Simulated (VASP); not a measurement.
# TiZn14Se16 (a cell with a defect) in VASP: relaxation of the atoms with PBE

Aim: the relaxation of the atoms of TiZn14Se16 (a cell with a defect) with PBE.

Program: VASP 6.6.1. These are calculated values, not measurements. Logs are shortened: lines on timing, memory, paths and dates and some standing lists are left out, and cuts for length are marked.

### 1 The cell of the first run

The cell holds a defect, 31 atoms: a = 9.812 Å, b = 9.812 Å, c = 9.812 Å, α = 109.47°, β = 109.47°, γ = 109.47°.

### 2 Relaxation of the atoms, PBE

INCAR reads:

```
SYSTEM = TiZn14Se16
PREC     = Accurate       ! precision mode
ENCUT    = 450            ! plane-wave cutoff, eV
EDIFF    = 1E-7           ! SCF threshold, eV
ISMEAR   = -1             ! smearing method
SIGMA    = 0.01           ! smearing width, eV
LREAL    = Auto         
LASPH    = .TRUE.         ! aspherical terms in the spheres
NELM     = 120            ! most SCF steps
ALGO     = Normal         ! electronic algorithm
ISIF     = 2              ! what is computed and relaxed
LWAVE    = .FALSE.        ! write WAVECAR
LCHARG   = .FALSE.        ! write CHGCAR
GGA      = PE             ! functional
IBRION   = 2              ! ionic algorithm
NSW      = 90             ! ionic steps
EDIFFG   = -0.02          ! ionic threshold
GGA_COMPAT= .FALSE.      
NELMIN   = 4
```

KPOINTS reads:

```
Automatic mesh
0
Gamma
  1 1 1
  0.25 0.25 0.25
```

POSCAR reads:

```
TiZn14Se16
1.0
   -5.6648850000      5.6648850000     -5.6648850000
    5.6648850000      5.6648850000      5.6648850000
    5.6648850000     -5.6648850000     -5.6648850000
Ti Zn Se
1 14 16
Direct
    0.2500000000      0.5000000000      0.2500000000
    0.0005850900      0.2503304500      0.7488632300
    0.0173474500      0.5054672700      0.5083004200
    0.0147940000      0.7492450100      0.2534747200
    0.2485343100      0.0032496300      0.7436713600
    0.2622180700      0.2785938400      0.5150454600
    0.2523169400      0.7493553700      0.0159979700
    0.4887831000     -0.0051869500      0.4900657900
    0.5140060000      0.2785940800      0.2634624700
    0.5068958900      0.5053306600      0.0181848200
    0.4797132700      0.7420925800      0.7419988600
    0.7424805700      0.0033356400      0.2496298000
    0.7477068900      0.2505155200      0.0018130500
    0.7522112900      0.4981703000      0.7533212900
    0.7407581500      0.7421271900      0.4806786100
    0.0000000000      0.0000000000      0.2500000000
    0.0000000000      0.2500000000      0.0000000000
    0.0037863600      0.5041001500      0.7549140500
   -0.0001769500      0.7510169600      0.5007736700
    0.2500000000      0.0000000000      0.0000000000
    0.2548919500      0.2576662800      0.7555066000
    0.2500000000      0.5000000000      0.5000000000
    0.2533684700      0.7347555400      0.2545454700
    0.4997169000      0.0025658200      0.7502226500
    0.5009469600      0.2544317400      0.5021505600
    0.5000000000      0.5000000000      0.2500000000
    0.4995394200      0.7510500500      0.0009157600
    0.7489787700      0.0026303700      0.5008019400
    0.7545754400      0.2579108900      0.2562289000
    0.7536969800      0.5041162500      0.0048629100
    0.7518447100      0.7561158500      0.7529147100
```

Potentials or basis: VASP PAW PBE potentials, release 64 (Ti_sv, Zn, Se).

Started as:

```
$ cat potpaw_PBE.64/Ti_sv/POTCAR potpaw_PBE.64/Zn/POTCAR potpaw_PBE.64/Se/POTCAR > POTCAR
$ mpirun -np 1 vasp_std > vasp.out
```

OUTCAR:

```text
SYSTEM = TiZn14Se16
   PREC = Accurate
   ENCUT = 450
   EDIFF = 1E-7
   ISMEAR = -1
   LREAL = Auto
   LASPH = .TRUE.
   NELM = 120
   ISIF = 2
   GGA = PE
   IBRION = 2
   NSW = 90
   EDIFFG = -0.02
   NELMIN = 4

 ion  position               nearest neighbor table
   1  0.250  0.500  0.250-  23 2.28  22 2.45  17 2.45  26 2.45
   2  0.001  0.250  0.749-  28 2.44  21 2.45  18 2.46  17 2.47
   3  0.017  0.505  0.508-  22 2.33  18 2.47  19 2.50  29 2.50
   4  0.015  0.749  0.253-  23 2.39  30 2.47  19 2.47  16 2.52
   5  0.249  0.003  0.744-  19 2.43  21 2.44  24 2.45  20 2.52
   6  0.262  0.279  0.515-  22 2.27  21 2.46  25 2.47  16 2.64
   7  0.252  0.749  0.016-  23 2.39  18 2.47  27 2.47  20 2.52
   8  0.489  0.995  0.490-  23 2.40  25 2.47  24 2.49  28 2.49
   9  0.514  0.279  0.263-  26 2.27  29 2.46  25 2.47  20 2.64
  10  0.507  0.505  0.018-  26 2.32  30 2.47  27 2.50  21 2.50
  11  0.480  0.742  0.742-  22 2.34  27 2.45  24 2.47  31 2.59
  12  0.742  0.003  0.250-  27 2.43  29 2.44  28 2.45  16 2.54
  13  0.748  0.251  0.002-  24 2.45  29 2.45  30 2.46  17 2.48
  14  0.752  0.498  0.753-  25 2.44  30 2.44  18 2.44  31 2.53
  15  0.741  0.742  0.481-  26 2.34  19 2.45  28 2.47  31 2.59
  16  0.000  0.000  0.250-   4 2.52  12 2.54   6 2.64
  17  0.000  0.250  0.000-   1 2.45   2 2.47  13 2.48
  18  0.004  0.504  0.755-  14 2.44   2 2.46   3 2.47   7 2.47
  19  1.000  0.751  0.501-   5 2.43  15 2.45   4 2.47   3 2.50
  20  0.250  0.000  0.000-   5 2.52   7 2.52   9 2.64
  21  0.255  0.258  0.756-   5 2.44   2 2.45   6 2.46  10 2.50
  22  0.250  0.500  0.500-   6 2.27   3 2.33  11 2.34   1 2.45
  23  0.253  0.735  0.255-   1 2.28   4 2.39   7 2.39   8 2.40
  24  0.500  0.003  0.750-  13 2.45   5 2.45  11 2.47   8 2.49
  25  0.501  0.254  0.502-  14 2.44   8 2.47   6 2.47   9 2.47
  26  0.500  0.500  0.250-   9 2.27  10 2.32  15 2.34   1 2.45
  27  0.500  0.751  0.001-  12 2.43  11 2.45   7 2.47  10 2.50
  28  0.749  0.003  0.501-   2 2.44  12 2.45  15 2.47   8 2.49
  29  0.755  0.258  0.256-  12 2.44  13 2.45   9 2.46   3 2.50
  30  0.754  0.504  0.005-  14 2.44  13 2.46  10 2.47   4 2.47
  31  0.752  0.756  0.753-  14 2.53  11 2.59  15 2.59

  LATTYP: Found a body centered cubic cell.
 ALAT       =    11.3297700000

  Lattice vectors:

 A1 = (  -5.6648850000,   5.6648850000,  -5.6648850000)
 A2 = (   5.6648850000,   5.6648850000,   5.6648850000)
 A3 = (   5.6648850000,  -5.6648850000,  -5.6648850000)

Analysis of symmetry for initial positions (statically):
=====================================================================
 Subroutine PRICEL returns:
 Original cell was already a primitive cell.

 Routine SETGRP: Setting up the symmetry group for a
 body centered cubic supercell.

 Subroutine GETGRP returns: Found  1 space group operations
 (whereof  1 operations were pure point group operations)
 out of a pool of 48 trial point group operations.

The static configuration has the point symmetry C_1 .

Analysis of symmetry for dynamics (positions and initial velocities):
=====================================================================
 Subroutine PRICEL returns:
 Original cell was already a primitive cell.

 Routine SETGRP: Setting up the symmetry group for a
 body centered cubic supercell.

 Subroutine GETGRP returns: Found  1 space group operations
 (whereof  1 operations were pure point group operations)
 out of a pool of 48 trial point group operations.

The dynamic configuration has the point symmetry C_1 .

 Subroutine INISYM returns: Found  1 space group operations
 (whereof  1 operations are pure point group operations),
 and found     1 'primitive' translations

----------------------------------------------------------------------------------------

                                     Primitive cell

  volume of cell :     727.1655

  direct lattice vectors                    reciprocal lattice vectors
    -5.664885000  5.664885000 -5.664885000     0.000000000  0.088263045 -0.088263045
     5.664885000  5.664885000  5.664885000     0.088263045  0.088263045  0.000000000
     5.664885000 -5.664885000 -5.664885000     0.088263045  0.000000000 -0.088263045

  length of vectors
     9.811868639  9.811868639  9.811868639     0.124822795  0.124822795  0.124822795

  position of ions in fractional coordinates (direct lattice)
     0.250000000  0.500000000  0.250000000
     0.000585090  0.250330450  0.748863230
     0.017347450  0.505467270  0.508300420
     0.014794000  0.749245010  0.253474720
     0.248534310  0.003249630  0.743671360
     0.262218070  0.278593840  0.515045460
[... 23 lines left out ...]
     0.753696980  0.504116250  0.004862910
     0.751844710  0.756115850  0.752914710

  ion indices of the primitive-cell ions
   primitive index   ion index
                 1           1
                 2           2
                 3           3
                 4           4
                 5           5
                 6           6
[... 23 lines left out ...]
                30          30
                31          31

----------------------------------------------------------------------------------------

 KPOINTS: Automatic mesh

Automatic generation of k-mesh.
 Grid dimensions read from file:
 generate k-points for:    1    1    1

 Generating k-lattice:

  Cartesian coordinates                     Fractional coordinates (reciprocal lattice)
     0.000000000  0.088263045 -0.088263045     1.000000000  0.000000000  0.000000000
     0.088263045  0.088263045  0.000000000     0.000000000  1.000000000  0.000000000
     0.088263045  0.000000000 -0.088263045     0.000000000  0.000000000  1.000000000

  Length of vectors
     0.124822795  0.124822795  0.124822795

  Shift w.r.t. Gamma in fractional coordinates (k-lattice)
     0.250000000  0.250000000  0.250000000

 Subroutine IBZKPT returns following result:
 ===========================================

 Found      1 irreducible k-points:

 Following reciprocal coordinates:
            Coordinates               Weight
  0.250000  0.250000  0.250000      2.000000
   k-points           NKPTS =      1   k-points in BZ     NKDIM =      1   number of bands    NBANDS=    165
   number of dos      NEDOS =    301   number of ions     NIONS =     31
   total plane-waves  NPLWV = 343000
   dimension x,y,z NGX =    70 NGY =   70 NGZ =   70
   dimension x,y,z NGXF=   140 NGYF=  140 NGZF=  140
   ions per type =               1  14  16
   NGX,Y,Z   is equivalent  to a cutoff of  11.86, 11.86, 11.86 a.u.
   NGXF,Y,Z  is equivalent  to a cutoff of  23.72, 23.72, 23.72 a.u.
 SYSTEM =  TiZn14Se16
   PREC   = accura    normal or accurate (medium, high low for compatibility)
   ISTART =      0    job   : 0-new  1-cont  2-samecut
   ICHARG =      2    charge: 1-file 2-atom 10-const
   ISPIN  =      1    spin polarized calculation?
   LNONCOLLINEAR =      F non collinear calculations
   LSORBIT =      F    spin-orbit coupling
   LASPH  =      T    aspherical Exc in radial PAW
   ENCUT  =  450.0 eV  33.07 Ry    5.75 a.u.  16.97 16.97 16.97*2*pi/ulx,y,z
   NELM   =    120;   NELMIN=  4; NELMDL= -5     # of ELM steps
   EDIFF  = 0.1E-06   stopping-criterion for ELM
   LREAL  =      T    real-space projection
   EDIFFG = -.2E-01   stopping-criterion for IOM
   NSW    =     90    number of steps for IOM
   IBRION =      2    ionic relax: 0-MD 1-quasi-New 2-CG
   NFREE  =      1    steps in history (QN), initial steepest desc. (CG)
   ISIF   =      2    stress and relaxation
   ISYM   =      2    0-nonsym 1-usesym 2-fastsym
   POTIM  = 0.5000    time-step for ionic-motion
   TEBEG  =    0.0;   TEEND  =   0.0 temperature during run
   PSTRESS=    0.0 pullay stress
   NELECT =     276.0000    total number of electrons
   NUPDOWN=      -1.0000    fix difference up-down
   EMIN   =  10.00;   EMAX   =-10.00  energy-range for DOS
   EFERMI =   0.00;   METHOD = LEGACY
   ISMEAR =    -1;   SIGMA  =   0.01  broadening in eV -4-tet -1-fermi 0-gaus
   EFERMI_NEDOS =   21; number of points for ismear=-14 and -15
   IALGO  =     38    algorithm
   IMIX   =      4    mixing-type and parameters
     AMIX     =   0.40;   BMIX     =  1.00
     AMIX_MAG =   1.60;   BMIX_MAG =  1.00
  volume/ion in A,a.u.               =      23.46       158.30
  Fermi-wavevector in a.u.,A,eV,Ry     =   1.185314  2.239919 19.115769  1.404969
  Thomas-Fermi vector in A             =   2.321510
   LORBIT       =      0    0 simple, 1 ext, 2 COOP (PROOUT), +10 PAW based schemes
   GGA     = PE    functional components
   LHFCALC =     F    Hartree Fock is set to
   AEXX    =    0.0000 exact exchange contribution
   IVDW    =     0    specifies the selected vdW correction
   LEPSILON=     F    determine dielectric tensor
   LRPA    =     F    only Hartree local field effects (RPA)
 conjugate gradient relaxation of ions
 non-spin polarized calculation
  energy-cutoff  :      450.00
  volume of cell :      727.17
 maximum number of plane-waves:     15704
 NGX is ok and might be reduce to    70
   NGX = 33   NGY = 33   NGZ = 33

--------------------------------------- Ionic step        1  -------------------------------------------

 number of electron     276.0000006 magnetization

 Free energy of the ion-electron system (eV)
  ---------------------------------------------------
  ext. energy  EPLUGINS =         0.00000000
  ---------------------------------------------------
  free energy    TOTEN  =       -97.49209520 eV

  energy without entropy =      -97.49209504  energy(sigma->0) =      -97.49209512

------------------------ aborting loop because EDIFF is reached ----------------------------------------

  FORCE on cell =-STRESS in cart. coord.  units (eV):
  Direction    XX          YY          ZZ          XY          YZ          ZX
  --------------------------------------------------------------------------------------
  -------------------------------------------------------------------------------------
  Total       11.8128306     11.8442438     12.3164216      0.2559138      1.8887960      1.6182580
  in kB       26.0274292     26.0966425     27.1370005      0.5638595      4.1616194      3.5655379
  external PRESSURE =      26.4203574 kB  Pullay stress =       0.0000000 kB
[... 176 lines left out ...]
  FREE ENERGIE OF THE ION-ELECTRON SYSTEM (eV)
  ---------------------------------------------------
  free  energy   TOTEN  =       -99.3269046267 eV

  energy  without entropy=      -99.3269046267  energy(sigma->0) =      -99.32690463

[... ionic steps 4 to 21 ...]

--------------------------------------- Ionic step       22  -------------------------------------------

 number of electron     276.0000000 magnetization

------------------------ aborting loop because EDIFF is reached ----------------------------------------
[... 125 lines left out ...]
--------------------------------------- Ionic step       24  -------------------------------------------

 number of electron     275.9999993 magnetization

 Free energy of the ion-electron system (eV)
  ---------------------------------------------------
  ext. energy  EPLUGINS =         0.00000000
  ---------------------------------------------------
  free energy    TOTEN  =      -100.19256775 eV

  energy without entropy =     -100.19256775  energy(sigma->0) =     -100.19256775

 E-fermi :   1.9411     XC(G=0):  -9.2157

 val. band max:        1.5294830063   @ k =   0.2500   0.2500   0.2500
 cond. band min:       2.6972396552   @ k =   0.2500   0.2500   0.2500
 fundamental gap:      1.1677566489
 Fermi energy:         1.9410749805

 k-point     1 :       0.2500    0.2500    0.2500
  band No.  band energies     occupation
      1     -55.7271      2.00000
      2     -32.0367      2.00000
      3     -31.9921      2.00000
      4     -31.9525      2.00000
      5     -11.2451      2.00000
      6     -11.2233      2.00000
[... 142 lines left out ...]
    149       5.3074      0.00000
    150       5.3838      0.00000
 [bands above 150 left out]

------------------------ aborting loop because EDIFF is reached ----------------------------------------

  FORCE on cell =-STRESS in cart. coord.  units (eV):
  Direction    XX          YY          ZZ          XY          YZ          ZX
  --------------------------------------------------------------------------------------
  -------------------------------------------------------------------------------------
  Total        8.2509699      8.2552337      8.1497027     -0.1161878      0.0053396      0.0028465
  in kB       18.1795153     18.1889099     17.9563914     -0.2559987      0.0117648      0.0062717
  external PRESSURE =      18.1082722 kB  Pullay stress =       0.0000000 kB
[... 46 lines left out ...]
  FREE ENERGIE OF THE ION-ELECTRON SYSTEM (eV)
  ---------------------------------------------------
  free  energy   TOTEN  =      -100.1925677484 eV

  energy  without entropy=     -100.1925677484  energy(sigma->0) =     -100.19256775

 reached required accuracy - stopping structural energy minimisation
```

Wall time 2.1 h (1 thread of AMD EPYC 7R13, shared host); peak memory 0.81 GiB.

Results:

* Free energy: -100.1926 eV
* Energy gained by relaxing: 87.1 meV/atom
* Ionic steps: 24
* Pressure after relaxing: 1.8 GPa
* Largest force after relaxing: 0.015 eV/Å
* Band gap on the k mesh: 1.17 eV

Forces in eV/Å, atoms in the order of the input:
```
Ti   0.008  0.009 -0.010
Zn  -0.002  0.005  0.000
Zn  -0.002  0.001 -0.002
Zn   0.005  0.013  0.007
Zn  -0.007  0.002 -0.001
Zn   0.003  0.000 -0.003
Zn   0.013  0.004  0.006
Zn   0.001  0.001  0.000
Zn   0.000  0.003 -0.003
Zn   0.002 -0.003 -0.002
Zn   0.002 -0.007 -0.003
Zn   0.002 -0.007 -0.002
Zn   0.005 -0.002  0.000
Zn  -0.001 -0.002  0.009
Zn  -0.007  0.002 -0.005
Se   0.000 -0.003  0.006
Se   0.000  0.000  0.010
Se   0.000 -0.008 -0.003
Se  -0.006 -0.004 -0.006
Se  -0.003  0.000  0.006
Se  -0.002  0.000 -0.002
Se  -0.001  0.009  0.007
Se  -0.006 -0.005 -0.003
Se  -0.003 -0.003 -0.001
Se   0.009  0.008  0.006
Se   0.009 -0.002  0.007
Se  -0.003 -0.006 -0.006
Se  -0.004 -0.002  0.000
Se   0.000 -0.002 -0.002
Se  -0.009  0.000 -0.004
Se  -0.002 -0.003 -0.006
```

Step by step:
| step | energy change (eV) | largest force (eV/Å) | pressure (GPa) |
| --- | --- | --- | --- |
| 1 | 0.0000 | 2.5407 | 2.64 |
| 2 | -1.5675 | 1.2834 | 2.41 |
| 3 | -1.8348 | 2.2032 | 2.67 |
| 4 | -2.2833 | 0.9964 | 2.54 |
| 5 | -2.2990 | 1.1048 | 2.56 |
| 6 | -2.4510 | 0.5407 | 2.40 |
| 7 | -2.4666 | 0.6735 | 2.35 |
| 8 | -2.5605 | 0.4178 | 2.16 |
| 9 | -2.5947 | 0.4964 | 1.97 |
| 10 | -2.6519 | 0.2742 | 1.85 |
| 11 | -2.6590 | 0.4484 | 1.79 |
| 12 | -2.6829 | 0.2323 | 1.78 |
| 13 | -2.6834 | 0.1455 | 1.78 |
| 14 | -2.6898 | 0.1091 | 1.76 |
| 15 | -2.6903 | 0.1137 | 1.76 |
| 16 | -2.6932 | 0.1109 | 1.75 |
| 17 | -2.6939 | 0.1569 | 1.75 |
| 18 | -2.6959 | 0.0805 | 1.76 |
| 19 | -2.6971 | 0.1021 | 1.78 |
| 20 | -2.6989 | 0.0488 | 1.79 |
| 21 | -2.6995 | 0.0355 | 1.80 |
| 22 | -2.7001 | 0.0255 | 1.80 |
| 23 | -2.7002 | 0.0387 | 1.80 |
| 24 | -2.7005 | 0.0154 | 1.81 |

Final structure:
```yaml
crystal:
  lattice:
    - [-5.66488, 5.66488, -5.66488]
    - [5.66488, 5.66488, 5.66488]
    - [5.66488, -5.66488, -5.66488]
  atoms:
    - { symbol: Ti, position: [0.24947, 0.50158, 0.25038] }
    - { symbol: Zn, position: [0.00339, 0.25480, 0.75193] }
    - { symbol: Zn, position: [0.99256, 0.50224, 0.49998] }
    - { symbol: Zn, position: [0.99139, 0.76336, 0.25394] }
    - { symbol: Zn, position: [0.25438, 0.00056, 0.76673] }
    - { symbol: Zn, position: [0.23803, 0.22746, 0.48988] }
    - { symbol: Zn, position: [0.25306, 0.76343, 0.99237] }
    - { symbol: Zn, position: [0.50783, 0.00734, 0.50880] }
    - { symbol: Zn, position: [0.48903, 0.22751, 0.23897] }
    - { symbol: Zn, position: [0.49900, 0.50221, 0.99347] }
    - { symbol: Zn, position: [0.51877, 0.75620, 0.75664] }
    - { symbol: Zn, position: [0.76577, 0.00054, 0.25533] }
    - { symbol: Zn, position: [0.75104, 0.25475, 0.00429] }
    - { symbol: Zn, position: [0.74848, 0.51199, 0.74947] }
    - { symbol: Zn, position: [0.75562, 0.75619, 0.51961] }
    - { symbol: Se, position: [0.00049, 0.00057, 0.22854] }
    - { symbol: Se, position: [0.01015, 0.25839, 0.01103] }
    - { symbol: Se, position: [0.00039, 0.50319, 0.75203] }
    - { symbol: Se, position: [0.00174, 0.75469, 0.50365] }
    - { symbol: Se, position: [0.22765, 0.00065, 0.00149] }
    - { symbol: Se, position: [0.25051, 0.24796, 0.75080] }
    - { symbol: Se, position: [0.25070, 0.49981, 0.49825] }
    - { symbol: Se, position: [0.24944, 0.74956, 0.25038] }
    - { symbol: Se, position: [0.50246, 0.00157, 0.75425] }
    - { symbol: Se, position: [0.50118, 0.25178, 0.50209] }
    - { symbol: Se, position: [0.49734, 0.49981, 0.25160] }
    - { symbol: Se, position: [0.50271, 0.75468, 0.00267] }
    - { symbol: Se, position: [0.75329, 0.00159, 0.50343] }
    - { symbol: Se, position: [0.74994, 0.24797, 0.25145] }
    - { symbol: Se, position: [0.75104, 0.50314, 0.00134] }
    - { symbol: Se, position: [0.77269, 0.77201, 0.77358] }
```

Caveat: the k points lie up to 0.78 Å⁻¹ apart.
